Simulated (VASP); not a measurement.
# MoS (Pm-3m) in VASP: notebook

MoS is run at these levels: PBE; tasks: relaxation of cell and atoms, single point.

Everything below comes from runs of VASP 6.6.1. Logs are shortened: lines on timing, memory, paths and dates and some standing lists are left out, and cuts for length are marked.

## Step 1: The cell of the first run

The structure is cubic, space group Pm-3m (No. 221). The conventional cell has a = 3.006 Å, b = 3.006 Å, c = 3.006 Å, α = 90.00°, β = 90.00°, γ = 90.00°. Mo (site symmetry m-3m) has 8 S at 2.60 Å and 6 Mo at 3.01 Å within 3.4 Å. S (site symmetry m-3m) has 8 Mo at 2.60 Å and 6 S at 3.01 Å within 3.4 Å.

## Step 2: Relaxation of cell and atoms, PBE

INCAR

```
PREC = Accurate
ENCUT = 600
EDIFF = 1E-6
ISMEAR = 0
SIGMA = 0.1
LREAL = F
LASPH = T
NELM = 60
ALGO = Normal
ISIF = 3
LWAVE = F
LCHARG = F
GGA = PE
IBRION = 2
NSW = 100
EDIFFG = -0.01
```

KPOINTS

```
Automatic mesh
0
Gamma
  14 14 14
```

POSCAR

```
MoS
1.0
    3.0055916534      0.0000000000      0.0000000000
    0.0000000000      3.0055916534      0.0000000000
    0.0000000000      0.0000000000      3.0055916534
Mo S
1 1
Direct
    0.0000000000      0.0000000000      0.0000000000
    0.5000000000      0.5000000000      0.5000000000
```

Potentials or basis: VASP PAW PBE potentials, release 64 (Mo_sv, S).

Launch:

```
$ cat potpaw_PBE.64/Mo_sv/POTCAR potpaw_PBE.64/S/POTCAR > POTCAR
$ mpirun -np 1 vasp_std > vasp.out
```

OUTCAR:

```text
PREC = Accurate
   ENCUT = 600
   EDIFF = 1E-6
   ISMEAR = 0
   LREAL = F
   LASPH = T
   NELM = 60
   ISIF = 3
   GGA = PE
   IBRION = 2
   NSW = 100
   EDIFFG = -0.01

 ion  position               nearest neighbor table
   1  0.000  0.000  0.000-   2 2.60   2 2.60   2 2.60   2 2.60   2 2.60   2 2.60   2 2.60   2 2.60

   2  0.500  0.500  0.500-   1 2.60   1 2.60   1 2.60   1 2.60   1 2.60   1 2.60   1 2.60   1 2.60

  LATTYP: Found a simple cubic cell.
 ALAT       =     3.0055916534

  Lattice vectors:

 A1 = (   3.0055916534,   0.0000000000,   0.0000000000)
 A2 = (   0.0000000000,   3.0055916534,   0.0000000000)
 A3 = (   0.0000000000,   0.0000000000,   3.0055916534)

Analysis of symmetry for initial positions (statically):
=====================================================================
 Subroutine PRICEL returns:
 Original cell was already a primitive cell.

 Routine SETGRP: Setting up the symmetry group for a
 simple cubic supercell.

 Subroutine GETGRP returns: Found 48 space group operations
 (whereof 48 operations were pure point group operations)
 out of a pool of 48 trial point group operations.

The static configuration has the point symmetry O_h .

Analysis of symmetry for dynamics (positions and initial velocities):
=====================================================================
 Subroutine PRICEL returns:
 Original cell was already a primitive cell.

 Routine SETGRP: Setting up the symmetry group for a
 simple cubic supercell.

 Subroutine GETGRP returns: Found 48 space group operations
 (whereof 48 operations were pure point group operations)
 out of a pool of 48 trial point group operations.

The dynamic configuration has the point symmetry O_h .

 Subroutine INISYM returns: Found 48 space group operations
 (whereof 48 operations are pure point group operations),
 and found     1 'primitive' translations

----------------------------------------------------------------------------------------

                                     Primitive cell

  volume of cell :      27.1513

  direct lattice vectors                    reciprocal lattice vectors
     3.005591653  0.000000000  0.000000000     0.332713194  0.000000000  0.000000000
     0.000000000  3.005591653  0.000000000     0.000000000  0.332713194  0.000000000
     0.000000000  0.000000000  3.005591653     0.000000000  0.000000000  0.332713194

  length of vectors
     3.005591653  3.005591653  3.005591653     0.332713194  0.332713194  0.332713194

  position of ions in fractional coordinates (direct lattice)
     0.000000000  0.000000000  0.000000000
     0.500000000  0.500000000  0.500000000

  ion indices of the primitive-cell ions
   primitive index   ion index
                 1           1
                 2           2

----------------------------------------------------------------------------------------

 KPOINTS: Automatic mesh

Automatic generation of k-mesh.
 Grid dimensions read from file:
 generate k-points for:   14   14   14

 Generating k-lattice:

  Cartesian coordinates                     Fractional coordinates (reciprocal lattice)
     0.023765228  0.000000000  0.000000000     0.071428571  0.000000000  0.000000000
     0.000000000  0.023765228  0.000000000     0.000000000  0.071428571  0.000000000
     0.000000000  0.000000000  0.023765228     0.000000000  0.000000000  0.071428571

  Length of vectors
     0.023765228  0.023765228  0.023765228

  Shift w.r.t. Gamma in fractional coordinates (k-lattice)
     0.000000000  0.000000000  0.000000000

 Subroutine IBZKPT returns following result:
 ===========================================

 Found    120 irreducible k-points:

 Following reciprocal coordinates:
            Coordinates               Weight
  0.000000  0.000000  0.000000      1.000000
  0.071429  0.000000  0.000000      6.000000
  0.142857  0.000000  0.000000      6.000000
  0.214286  0.000000  0.000000      6.000000
  0.285714  0.000000  0.000000      6.000000
  0.357143  0.000000  0.000000      6.000000
[... 16 lines left out ...]
  0.285714  0.214286  0.000000     24.000000
  0.357143  0.214286  0.000000     24.000000
 [... further k-points ...]
   k-points           NKPTS =    120   k-points in BZ     NKDIM =    120   number of bands    NBANDS=     14
   number of dos      NEDOS =    301   number of ions     NIONS =      2
   total plane-waves  NPLWV =  13824
   dimension x,y,z NGX =    24 NGY =   24 NGZ =   24
   dimension x,y,z NGXF=    48 NGYF=   48 NGZF=   48
   ions per type =               1   1
   NGX,Y,Z   is equivalent  to a cutoff of  13.27, 13.27, 13.27 a.u.
   NGXF,Y,Z  is equivalent  to a cutoff of  26.55, 26.55, 26.55 a.u.
 SYSTEM =  unknown system
   PREC   = accura    normal or accurate (medium, high low for compatibility)
   ISTART =      0    job   : 0-new  1-cont  2-samecut
   ICHARG =      2    charge: 1-file 2-atom 10-const
   ISPIN  =      1    spin polarized calculation?
   LNONCOLLINEAR =      F non collinear calculations
   LSORBIT =      F    spin-orbit coupling
   LASPH  =      T    aspherical Exc in radial PAW
   ENCUT  =  600.0 eV  44.10 Ry    6.64 a.u.   6.00  6.00  6.00*2*pi/ulx,y,z
   NELM   =     60;   NELMIN=  2; NELMDL= -5     # of ELM steps
   EDIFF  = 0.1E-05   stopping-criterion for ELM
   LREAL  =      F    real-space projection
   EDIFFG = -.1E-01   stopping-criterion for IOM
   NSW    =    100    number of steps for IOM
   IBRION =      2    ionic relax: 0-MD 1-quasi-New 2-CG
   NFREE  =      1    steps in history (QN), initial steepest desc. (CG)
   ISIF   =      3    stress and relaxation
   ISYM   =      2    0-nonsym 1-usesym 2-fastsym
   POTIM  = 0.5000    time-step for ionic-motion
   TEBEG  =    0.0;   TEEND  =   0.0 temperature during run
   PSTRESS=    0.0 pullay stress
   NELECT =      20.0000    total number of electrons
   NUPDOWN=      -1.0000    fix difference up-down
   EMIN   =  10.00;   EMAX   =-10.00  energy-range for DOS
   EFERMI =   0.00;   METHOD = LEGACY
   ISMEAR =     0;   SIGMA  =   0.10  broadening in eV -4-tet -1-fermi 0-gaus
   EFERMI_NEDOS =   21; number of points for ismear=-14 and -15
   IALGO  =     38    algorithm
   IMIX   =      4    mixing-type and parameters
     AMIX     =   0.40;   BMIX     =  1.00
     AMIX_MAG =   1.60;   BMIX_MAG =  1.00
  volume/ion in A,a.u.               =      13.58        91.61
  Fermi-wavevector in a.u.,A,eV,Ry     =   1.478501  2.793961 29.741848  2.185964
  Thomas-Fermi vector in A             =   2.592774
   LORBIT       =      0    0 simple, 1 ext, 2 COOP (PROOUT), +10 PAW based schemes
   GGA     = PE    functional components
   LHFCALC =     F    Hartree Fock is set to
   AEXX    =    0.0000 exact exchange contribution
   IVDW    =     0    specifies the selected vdW correction
   LEPSILON=     F    determine dielectric tensor
   LRPA    =     F    only Hartree local field effects (RPA)
 conjugate gradient relaxation of ions
 non-spin polarized calculation
 Gauss-broadening in eV      SIGMA  =   0.10
  energy-cutoff  :      600.00
  volume of cell :       27.15
 maximum number of plane-waves:       925
   NGX = 13   NGY = 13   NGZ = 13

--------------------------------------- Ionic step        1  -------------------------------------------

 number of electron      20.0000005 magnetization

 Free energy of the ion-electron system (eV)
  ---------------------------------------------------
  ext. energy  EPLUGINS =         0.00000000
  ---------------------------------------------------
  free energy    TOTEN  =       -15.34605344 eV

  energy without entropy =      -15.33855477  energy(sigma->0) =      -15.34230411

------------------------ aborting loop because EDIFF is reached ----------------------------------------

  FORCE on cell =-STRESS in cart. coord.  units (eV):
  Direction    XX          YY          ZZ          XY          YZ          ZX
  --------------------------------------------------------------------------------------
  -------------------------------------------------------------------------------------
  Total        0.0242809      0.0242809      0.0242809      0.0000000      0.0000000     -0.0000000
  in kB        1.4328005      1.4328005      1.4328005      0.0000000      0.0000000     -0.0000000
  external PRESSURE =       1.4328005 kB  Pullay stress =       0.0000000 kB

 VOLUME and BASIS-vectors are now :
 -----------------------------------------------------------------------------
  energy-cutoff  :      600.00
  volume of cell :       27.15
      direct lattice vectors                 reciprocal lattice vectors
     3.005591653  0.000000000  0.000000000     0.332713194  0.000000000  0.000000000
     0.000000000  3.005591653  0.000000000     0.000000000  0.332713194  0.000000000
     0.000000000  0.000000000  3.005591653     0.000000000  0.000000000  0.332713194
[... 37 lines left out ...]
 POSITION                                       TOTAL-FORCE (eV/Angst)
 -----------------------------------------------------------------------------------
      0.00000      0.00000      0.00000         0.000000      0.000000      0.000000
      1.50368      1.50368      1.50368        -0.000000     -0.000000      0.000000
 -----------------------------------------------------------------------------------
    total drift:                                0.000000      0.000000      0.000000

  FREE ENERGIE OF THE ION-ELECTRON SYSTEM (eV)
  ---------------------------------------------------
  free  energy   TOTEN  =       -15.3460397215 eV

  energy  without entropy=      -15.3385239778  energy(sigma->0) =      -15.34228185

--------------------------------------- Ionic step        3  -------------------------------------------

 number of electron      20.0000005 magnetization

 Free energy of the ion-electron system (eV)
  ---------------------------------------------------
  ext. energy  EPLUGINS =         0.00000000
  ---------------------------------------------------
  free energy    TOTEN  =       -15.34606131 eV

  energy without entropy =      -15.33855597  energy(sigma->0) =      -15.34230864

 E-fermi :  13.0100     XC(G=0): -13.0609

 val. band max:       13.0070796607   @ k =   0.5000   0.2857   0.2857
 cond. band min:      13.0276376558   @ k =   0.5000   0.4286   0.2143
 fundamental gap:      0.0205579951
 Fermi energy:        13.0099636967

 k-point     1 :       0.0000    0.0000    0.0000
  band No.  band energies     occupation
      1     -48.2346      2.00000
      2     -22.1626      2.00000
      3     -22.1626      2.00000
      4     -22.1626      2.00000
      5      -3.8016      2.00000
      6       8.8707      2.00000
      7       8.8707      2.00000
      8      10.5993      2.00000
      9      10.5993      2.00000
     10      10.5993      2.00000
     11      13.8054      0.00000
     12      13.8054      0.00000
     13      13.8054      0.00000
     14      17.3353      0.00000

 k-point     2 :       0.0714    0.0000    0.0000
  band No.  band energies     occupation
      1     -48.2327      2.00000
      2     -22.1863      2.00000
      3     -22.1605      2.00000
      4     -22.1605      2.00000
      5      -3.7270      2.00000
      6       8.5778      2.00000
      7       8.9174      2.00000
      8      10.4570      2.00000
      9      10.4570      2.00000
     10      10.7100      2.00000
[... 362 lines left out ...]
 k-point    24 :       0.3571    0.2143    0.0000
  band No.  band energies     occupation
      1     -48.1879      2.00000
      2     -22.5119      2.00000
      3     -22.2978      2.00000
      4     -22.1109      2.00000
      5      -2.0323      2.00000
      6       5.2572      2.00000
      7       7.5545      2.00000
      8       9.4688      2.00000
      9      10.4830      2.00000
     10      12.9114      1.83666
     11      14.1446      0.00000
     12      14.6641      0.00000
     13      15.8930      0.00000
     14      19.2975      0.00000

 [... further k-points ...]

------------------------ aborting loop because EDIFF is reached ----------------------------------------

  FORCE on cell =-STRESS in cart. coord.  units (eV):
  Direction    XX          YY          ZZ          XY          YZ          ZX
  --------------------------------------------------------------------------------------
  -------------------------------------------------------------------------------------
  Total        0.0001965      0.0001965      0.0001965     -0.0000000     -0.0000000      0.0000000
  in kB        0.0115898      0.0115898      0.0115898     -0.0000000     -0.0000000      0.0000000
  external PRESSURE =       0.0115898 kB  Pullay stress =       0.0000000 kB

 VOLUME and BASIS-vectors are now :
 -----------------------------------------------------------------------------
  energy-cutoff  :      600.00
  volume of cell :       27.17
      direct lattice vectors                 reciprocal lattice vectors
     3.006274933 -0.000000000 -0.000000000     0.332637574 -0.000000000 -0.000000000
     0.000000000  3.006274933 -0.000000000     0.000000000  0.332637574 -0.000000000
     0.000000000  0.000000000  3.006274933     0.000000000  0.000000000  0.332637574

 POSITION                                       TOTAL-FORCE (eV/Angst)
 -----------------------------------------------------------------------------------
      0.00000      0.00000      0.00000         0.000000      0.000000      0.000000
      1.50314      1.50314      1.50314        -0.000000     -0.000000      0.000000
 -----------------------------------------------------------------------------------
    total drift:                                0.000000      0.000000      0.000000

  FREE ENERGIE OF THE ION-ELECTRON SYSTEM (eV)
  ---------------------------------------------------
  free  energy   TOTEN  =       -15.3460613081 eV

  energy  without entropy=      -15.3385559709  energy(sigma->0) =      -15.34230864

 reached required accuracy - stopping structural energy minimisation
```

Wall time 20 s (1 thread of Intel Xeon 6975P-C (Granite Rapids), shared host); peak memory 0.18 GiB.

Results:

* Free energy: -15.3461 eV
* Relaxed volume: 13.58 Å³/atom
* Relaxed cell: a = 3.006 Å, b = 3.006 Å, c = 3.006 Å, α = 90.00°, β = 90.00°, γ = 90.00°
* Space group after relaxing (to 0.1 Å): Pm-3m (No. 221)
* Energy gained by relaxing: 0.0 meV/atom
* Ionic steps: 3
* Pressure after relaxing: 0.0 GPa
* Band gap on the k mesh: zero (bands 10 and 11 overlap by 4.03 eV)

Final structure:
```
Mo S
1.0
     3.00627    0.00000    0.00000
     0.00000    3.00627    0.00000
     0.00000    0.00000    3.00627
Mo S
1 1
Direct
  0.00000 0.00000 0.00000
  0.50000 0.50000 0.50000
```

Levels at points of the mesh, in eV from the Fermi level:
```
           k point  band 6  band 7  band 8  band 9  band 10  band 11  band 12  band 13  band 14
(0.00, 0.00, 0.00)   -4.14   -4.14   -2.41   -2.41    -2.41     0.80     0.80     0.80     4.33
(0.50, 0.00, 0.00)   -9.26   -4.27   -4.27   -2.96     1.30     2.22     4.16     4.16     4.77
(0.50, 0.50, 0.00)   -6.55   -6.55   -3.51   -1.16    -1.16    -1.16     0.45     2.74     5.72
(0.50, 0.50, 0.50)   -8.30   -8.30   -8.30    2.87     2.87     3.25     3.25     3.25     4.89
```

## Step 3: Single point, PBE, collinear spin

INCAR

```
ALGO = Normal ; EDIFF = 1E-6
ENCUT = 520 ; GGA = PE
ISIF = 2 ; ISMEAR = 0
ISPIN = 2 ; LASPH = T
LCHARG = T ; LELF = T
LMAXMIX = 4 ; LORBIT = 11
LREAL = F ; LVHAR = T
LWAVE = F ; MAGMOM = 3.5 0
NBANDS = 21 ; NELM = 150
PREC = Accurate ; SIGMA = 0.1
```

KPOINTS

```
k-points
0
Gamma
  14 14 14
```

POSCAR is that of step 2.

Potentials or basis: VASP PAW PBE potentials, release 64 (Mo_sv, S).

Launch:

```
$ cat potpaw_PBE.64/Mo_sv/POTCAR potpaw_PBE.64/S/POTCAR > POTCAR
$ mpirun -np 1 vasp_std > vasp.out
```

It took 33 s on 1 thread of Intel Xeon 6975P-C (Granite Rapids), shared host; peak memory 0.22 GiB.

It converged, with:

```
Free energy                                           : -15.3459 eV
Pressure                                              : 0.2 GPa
Band gap on the k mesh                                : zero (filled and empty bands overlap)
Net moment                                            : 0.00 μB per cell
Valence electrons inside the program's atomic spheres : Mo 12.44; S 3.64
```

Levels at points of the mesh, in eV from the Fermi level:
Spin up:
| k point | band 6 | band 7 | band 8 | band 9 | band 10 | band 11 | band 12 | band 13 | band 14 | band 15 |
| --- | --- | --- | --- | --- | --- | --- | --- | --- | --- | --- |
| (0.00, 0.00, 0.00) | -4.14 | -4.14 | -2.41 | -2.41 | -2.41 | 0.80 | 0.80 | 0.80 | 4.33 | 9.34 |
| (0.50, 0.00, 0.00) | -9.26 | -4.27 | -4.27 | -2.97 | 1.30 | 2.22 | 4.16 | 4.16 | 4.76 | 6.43 |
| (0.50, 0.50, 0.00) | -6.55 | -6.55 | -3.52 | -1.16 | -1.16 | -1.16 | 0.45 | 2.74 | 5.72 | 10.97 |
| (0.50, 0.50, 0.50) | -8.31 | -8.31 | -8.31 | 2.88 | 2.88 | 3.25 | 3.25 | 3.25 | 4.89 | 4.89 |
Spin down:
| k point | band 6 | band 7 | band 8 | band 9 | band 10 | band 11 | band 12 | band 13 | band 14 | band 15 |
| --- | --- | --- | --- | --- | --- | --- | --- | --- | --- | --- |
| (0.00, 0.00, 0.00) | -4.14 | -4.14 | -2.41 | -2.41 | -2.41 | 0.80 | 0.80 | 0.80 | 4.33 | 9.34 |
| (0.50, 0.00, 0.00) | -9.26 | -4.27 | -4.27 | -2.97 | 1.30 | 2.22 | 4.16 | 4.16 | 4.76 | 6.43 |
| (0.50, 0.50, 0.00) | -6.55 | -6.55 | -3.52 | -1.16 | -1.16 | -1.16 | 0.45 | 2.74 | 5.72 | 10.97 |
| (0.50, 0.50, 0.50) | -8.31 | -8.31 | -8.31 | 2.88 | 2.88 | 3.25 | 3.25 | 3.25 | 4.89 | 4.89 |

The gap in the log of VASP goes by the Fermi energy; the results here count the filled bands.